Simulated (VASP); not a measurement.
# Ag (Im-3m) in VASP: single point with LDA

Aim: the single point of Ag with LDA.

Program: VASP 6.6.1. These are calculated values, not measurements. Logs are shortened: lines on timing, memory, paths and dates and some standing lists are left out, and cuts for length are marked.

## (1) The cell of the first run

Symmetry: Im-3m, No. 229, cubic system. Conventional cell: a = 2.813 Å, b = 2.813 Å, c = 2.813 Å, α = 90.00°, β = 90.00°, γ = 90.00°. Within 3.2 Å of Ag (site symmetry m-3m) lie 14 Ag at 2.44 to 2.81 Å.

This isn't the form of Ag at room conditions, which is fcc.

## (2) Single point, LDA

Contents of INCAR:

```
SYSTEM = Ag
  PREC = Accurate
  ENCUT = 500
  EDIFF = 1E-6
  ISMEAR = -1
  SIGMA = 0.08
  LREAL = .False.
  LASPH = .True.
  NELM = 120
  ALGO = Normal
  ISIF = 2
  LWAVE = .False.
  LCHARG = .False.
  NBANDS = 12
  GGA_COMPAT = .False.
```

Contents of KPOINTS:

```
regular mesh
0
Gamma
  19 19 19
  0 0 0
```

Contents of POSCAR:

```
Ag
1.0
   -1.4062948910      1.4062948910      1.4062948910
    1.4062948910     -1.4062948910      1.4062948910
    1.4062948910      1.4062948910     -1.4062948910
Ag
1
Direct
    0.0000000000      0.0000000000      0.0000000000
```

Potentials or basis: VASP PAW LDA potentials, release 64 (Ag).

The run is started by

```sh
> cat potpaw_LDA.64/Ag/POTCAR > POTCAR
> mpirun -np 1 vasp_std > vasp.out
```

OUTCAR:

```text
SYSTEM = Ag
   PREC = Accurate
   ENCUT = 500
   EDIFF = 1E-6
   ISMEAR = -1
   LREAL = .False.
   LASPH = .True.
   NELM = 120
   ISIF = 2

 ion  position               nearest neighbor table
   1  0.000  0.000  0.000-

  LATTYP: Found a body centered cubic cell.
 ALAT       =     2.8125897820

  Lattice vectors:

 A1 = (  -1.4062948910,   1.4062948910,   1.4062948910)
 A2 = (   1.4062948910,  -1.4062948910,   1.4062948910)
 A3 = (   1.4062948910,   1.4062948910,  -1.4062948910)

Analysis of symmetry for initial positions (statically):
=====================================================================
 Subroutine PRICEL returns:
 Original cell was already a primitive cell.

 Routine SETGRP: Setting up the symmetry group for a
 body centered cubic supercell.

 Subroutine GETGRP returns: Found 48 space group operations
 (whereof 48 operations were pure point group operations)
 out of a pool of 48 trial point group operations.

The static configuration has the point symmetry O_h .

Analysis of symmetry for dynamics (positions and initial velocities):
=====================================================================
 Subroutine PRICEL returns:
 Original cell was already a primitive cell.

 Routine SETGRP: Setting up the symmetry group for a
 body centered cubic supercell.

 Subroutine GETGRP returns: Found 48 space group operations
 (whereof 48 operations were pure point group operations)
 out of a pool of 48 trial point group operations.

The dynamic configuration has the point symmetry O_h .

 Subroutine INISYM returns: Found 48 space group operations
 (whereof 48 operations are pure point group operations),
 and found     1 'primitive' translations

----------------------------------------------------------------------------------------

                                     Primitive cell

  volume of cell :      11.1247

  direct lattice vectors                    reciprocal lattice vectors
    -1.406294891  1.406294891  1.406294891     0.000000000  0.355544206  0.355544206
     1.406294891 -1.406294891  1.406294891     0.355544206  0.000000000  0.355544206
     1.406294891  1.406294891 -1.406294891     0.355544206  0.355544206  0.000000000

  length of vectors
     2.435774202  2.435774202  2.435774202     0.502815438  0.502815438  0.502815438

  position of ions in fractional coordinates (direct lattice)
     0.000000000  0.000000000  0.000000000

  ion indices of the primitive-cell ions
   primitive index   ion index
                 1           1

----------------------------------------------------------------------------------------

 KPOINTS: regular mesh

Automatic generation of k-mesh.
 Grid dimensions read from file:
 generate k-points for:   19   19   19

 Generating k-lattice:

  Cartesian coordinates                     Fractional coordinates (reciprocal lattice)
     0.000000000  0.018712853  0.018712853     0.052631579  0.000000000  0.000000000
     0.018712853  0.000000000  0.018712853     0.000000000  0.052631579  0.000000000
     0.018712853  0.018712853  0.000000000     0.000000000  0.000000000  0.052631579

  Length of vectors
     0.026463970  0.026463970  0.026463970

  Shift w.r.t. Gamma in fractional coordinates (k-lattice)
     0.000000000  0.000000000  0.000000000

 Subroutine IBZKPT returns following result:
 ===========================================

 Found    220 irreducible k-points:

 Following reciprocal coordinates:
            Coordinates               Weight
  0.000000  0.000000  0.000000      1.000000
  0.052632  0.000000  0.000000     12.000000
  0.105263  0.000000  0.000000     12.000000
  0.157895  0.000000  0.000000     12.000000
  0.210526  0.000000  0.000000     12.000000
  0.263158  0.000000  0.000000     12.000000
[... 16 lines left out ...]
  0.263158  0.105263  0.000000     48.000000
  0.315789  0.105263 -0.000000     48.000000
 [... further k-points ...]
   k-points           NKPTS =    220   k-points in BZ     NKDIM =    220   number of bands    NBANDS=     12
   number of dos      NEDOS =    301   number of ions     NIONS =      1
   total plane-waves  NPLWV =   5832
   dimension x,y,z NGX =    18 NGY =   18 NGZ =   18
   dimension x,y,z NGXF=    36 NGYF=   36 NGZF=   36
   ions per type =               1
   NGX,Y,Z   is equivalent  to a cutoff of  12.29, 12.29, 12.29 a.u.
   NGXF,Y,Z  is equivalent  to a cutoff of  24.57, 24.57, 24.57 a.u.
 SYSTEM =  Ag
   PREC   = accura    normal or accurate (medium, high low for compatibility)
   ISTART =      0    job   : 0-new  1-cont  2-samecut
   ICHARG =      2    charge: 1-file 2-atom 10-const
   ISPIN  =      1    spin polarized calculation?
   LNONCOLLINEAR =      F non collinear calculations
   LSORBIT =      F    spin-orbit coupling
   LASPH  =      T    aspherical Exc in radial PAW
   ENCUT  =  500.0 eV  36.75 Ry    6.06 a.u.   4.44  4.44  4.44*2*pi/ulx,y,z
   NELM   =    120;   NELMIN=  2; NELMDL= -5     # of ELM steps
   EDIFF  = 0.1E-05   stopping-criterion for ELM
   LREAL  =      F    real-space projection
   EDIFFG = 0.1E-04   stopping-criterion for IOM
   NSW    =      0    number of steps for IOM
   IBRION =     -1    ionic relax: 0-MD 1-quasi-New 2-CG
   NFREE  =      0    steps in history (QN), initial steepest desc. (CG)
   ISIF   =      2    stress and relaxation
   ISYM   =      2    0-nonsym 1-usesym 2-fastsym
   POTIM  = 0.5000    time-step for ionic-motion
   TEBEG  =    0.0;   TEEND  =   0.0 temperature during run
   PSTRESS=    0.0 pullay stress
   NELECT =      11.0000    total number of electrons
   NUPDOWN=      -1.0000    fix difference up-down
   EMIN   =  10.00;   EMAX   =-10.00  energy-range for DOS
   EFERMI =   0.00;   METHOD = LEGACY
   ISMEAR =    -1;   SIGMA  =   0.08  broadening in eV -4-tet -1-fermi 0-gaus
   EFERMI_NEDOS =   21; number of points for ismear=-14 and -15
   IALGO  =     38    algorithm
   IMIX   =      4    mixing-type and parameters
     AMIX     =   0.40;   BMIX     =  1.00
     AMIX_MAG =   1.60;   BMIX_MAG =  1.00
  volume/ion in A,a.u.               =      11.12        75.07
  Fermi-wavevector in a.u.,A,eV,Ry     =   1.630958  3.082063 36.191805  2.660023
  Thomas-Fermi vector in A             =   2.723173
   LORBIT       =      0    0 simple, 1 ext, 2 COOP (PROOUT), +10 PAW based schemes
   GGA     = CA    functional components
   LHFCALC =     F    Hartree Fock is set to
   AEXX    =    0.0000 exact exchange contribution
   IVDW    =     0    specifies the selected vdW correction
   LEPSILON=     F    determine dielectric tensor
   LRPA    =     F    only Hartree local field effects (RPA)
 non-spin polarized calculation
  energy-cutoff  :      500.00
  volume of cell :       11.12
 maximum number of plane-waves:       321
 NGX is ok and might be reduce to    18

 number of electron      11.0000005 magnetization

 Free energy of the ion-electron system (eV)
  ---------------------------------------------------
  ext. energy  EPLUGINS =         0.00000000
  ---------------------------------------------------
  free energy    TOTEN  =        -2.26941941 eV

  energy without entropy =       -2.26512838  energy(sigma->0) =       -2.26727390

 E-fermi :  16.1775     XC(G=0): -15.2697

 val. band max:       16.1545282117   @ k =  -0.4737  -0.4737   0.0526
 cond. band min:      16.3033975784   @ k =  -0.4737   0.4737   0.1053
 fundamental gap:      0.1488693666
 Fermi energy:        16.1774988180

 k-point     1 :       0.0000    0.0000    0.0000
  band No.  band energies     occupation
      1       4.3128      2.00000
      2       8.7067      2.00000
      3       8.7067      2.00000
      4       8.7067      2.00000
      5      11.3800      2.00000
      6      11.3800      2.00000
      7      34.5336      0.00000
      8      34.5336      0.00000
      9      34.5336      0.00000
     10      45.9758      0.00000
     11      45.9758      0.00000
     12      49.5462      0.00000

 k-point     2 :       0.0526    0.0000    0.0000
  band No.  band energies     occupation
      1       4.4463      2.00000
      2       8.6562      2.00000
      3       8.7090      2.00000
      4       8.8102      2.00000
      5      11.3170      2.00000
      6      11.3837      2.00000
      7      34.5668      0.00000
      8      34.5827      0.00000
      9      34.7194      0.00000
     10      44.8279      0.00000
     11      45.6793      0.00000
     12      48.9175      0.00000

 k-point     3 :       0.1053    0.0000    0.0000
  band No.  band energies     occupation
      1       4.8288      2.00000
      2       8.5122      2.00000
      3       8.7149      2.00000
      4       9.1151      2.00000
      5      11.1627      2.00000
      6      11.3956      2.00000
      7      34.5434      0.00000
      8      34.6508      0.00000
      9      35.2619      0.00000
     10      43.2061      0.00000
     11      44.7280      0.00000
     12      47.3123      0.00000
[... 286 lines left out ...]
 k-point    23 :       0.2632    0.1053    0.0000
  band No.  band energies     occupation
      1       6.5219      2.00000
      2       7.6023      2.00000
      3       9.5927      2.00000
      4      10.9212      2.00000
      5      11.7415      2.00000
      6      12.9704      2.00000
      7      29.1211      0.00000
      8      31.7073      0.00000
      9      36.3319      0.00000
     10      39.2938      0.00000
     11      44.2133      0.00000
     12      45.5251      0.00000

 k-point    24 :       0.3158    0.1053   -0.0000
  band No.  band energies     occupation
      1       6.3201      2.00000
      2       7.4035      2.00000
      3      10.3380      2.00000
      4      11.1304      2.00000
      5      11.9425      2.00000
      6      14.1945      2.00000
      7      26.9029      0.00000
      8      30.8741      0.00000
      9      35.0264      0.00000
     10      40.4341      0.00000
     11      44.2562      0.00000
     12      45.6964      0.00000

 [... further k-points ...]
[... 5 lines left out ...]
  --------------------------------------------------------------------------------------
  -------------------------------------------------------------------------------------
  Total        9.7610271      9.7610271      9.7610271      0.0000000     -0.0000000      0.0000000
  in kB     1405.7785518   1405.7785518   1405.7785518      0.0000000     -0.0000000      0.0000000
  external PRESSURE =    1405.7785518 kB  Pullay stress =       0.0000000 kB

 VOLUME and BASIS-vectors are now :
 -----------------------------------------------------------------------------
  energy-cutoff  :      500.00
  volume of cell :       11.12
      direct lattice vectors                 reciprocal lattice vectors
    -1.406294891  1.406294891  1.406294891     0.000000000  0.355544206  0.355544206
     1.406294891 -1.406294891  1.406294891     0.355544206  0.000000000  0.355544206
     1.406294891  1.406294891 -1.406294891     0.355544206  0.355544206  0.000000000

 POSITION                                       TOTAL-FORCE (eV/Angst)
 -----------------------------------------------------------------------------------
      0.00000      0.00000      0.00000         0.000000      0.000000     -0.000000
 -----------------------------------------------------------------------------------
    total drift:                                0.000000      0.000000     -0.000000

  FREE ENERGIE OF THE ION-ELECTRON SYSTEM (eV)
  ---------------------------------------------------
  free  energy   TOTEN  =        -2.2694194148 eV

  energy  without entropy=       -2.2651283840  energy(sigma->0) =       -2.26727390
```

It took 20 s on 1 thread of Intel Xeon (Emerald Rapids), shared host; peak memory 0.14 GiB.

What came out:

* Free energy: -2.2694 eV
* Pressure: 140.6 GPa
* Band gap on the k mesh: zero (an odd number of electrons rules out a gap without spin polarisation)

Caveat: the cell stands under pressure.

The gap in the log of VASP goes by the Fermi energy; the results here count the filled bands.